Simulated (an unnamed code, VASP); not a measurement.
**Ba: VASP beside the unnamed code**

```
Ba
1.0
    -2.50000    2.50000    2.50000
     2.50000   -2.50000    2.50000
     2.50000    2.50000   -2.50000
Ba
1
Cartesian
  0.0000 0.0000 0.0000
```

Alike in both runs: task relaxation of cell and atoms; functional BLYP; k mesh 9 × 9 × 9; occupations fermi-dirac, width 0.1 eV; no spin polarisation.

```csv
,VASP,unnamed code
version,VASP 6.6.1,unnamed code
potentials or method,"VASP PAW PBE potentials, release 64 (Ba_sv)","plane waves (420 eV) with PAW, scalar-relativistic"
plane-wave cutoff (eV),600,420
valence electrons in the cell,10,10
```

```csv
,VASP,unnamed code,unnamed code less VASP
relaxed volume (Å³/atom),66.95,66.44,-0.513
relaxed length of the cell vector where the two differ most in proportion (Å),4.431,4.419,-0.0113
```

VASP's potentials were made for PBE, not for BLYP.

Neither program's run includes spin-orbit coupling.
